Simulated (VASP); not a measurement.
Input of a VASP 6.6.1 run:

INCAR

```
ALGO = Normal
EDIFF = 1E-6
ENCUT = 520
GGA = PE
ISIF = 2
ISMEAR = 0
LASPH = True
LCHARG = True
LELF = True
LREAL = False
LVHAR = True
LWAVE = False
NBANDS = 31
NELECT = 43.9
NELM = 60
PREC = Accurate
SIGMA = 0.05
```

The input KPOINTS:

```
k-points
0
Gamma
  8 8 6
```

File POSCAR:

```
HfO2
1.0
    3.5580193300      0.0000000000      0.0000000000
    0.0000000000      3.5580193300      0.0000000000
    0.0000000000      0.0000000000      5.1718612100
Hf O
2 4
Direct
    0.5000000000      0.5000000000      0.5000000000
    0.0000000000      0.0000000000      0.0000000000
    0.0000000000      0.5000000000      0.6972078800
    0.5000000000      0.0000000000      0.8027921200
    0.5000000000      0.0000000000      0.3027921200
    0.0000000000      0.5000000000      0.1972078800
```

Potentials or basis: VASP PAW PBE potentials, release 64 (Hf_pv, O).

Launch:

```console
$ cat potpaw_PBE.64/Hf_pv/POTCAR potpaw_PBE.64/O/POTCAR > POTCAR
$ mpirun -np 1 vasp_std > vasp.out
```

Problem. Predict the largest force.

Solution. 0.111 eV/Å.

Forces in eV/Å, atoms in the order of the input:
```
Hf   0.000  0.000  0.000
Hf   0.000  0.000  0.000
O    0.000  0.000  0.111
O    0.000  0.000 -0.111
O    0.000  0.000 -0.111
O    0.000  0.000  0.111
```

Caveat: the cell carries a net charge on a neutralising background, which shifts energy and pressure.

Timing: the PBE single point behind this (6 atoms in its input) took 48 s on one MPI rank of Intel Xeon 6975P-C (Granite Rapids). The host was shared, so the time is rough.
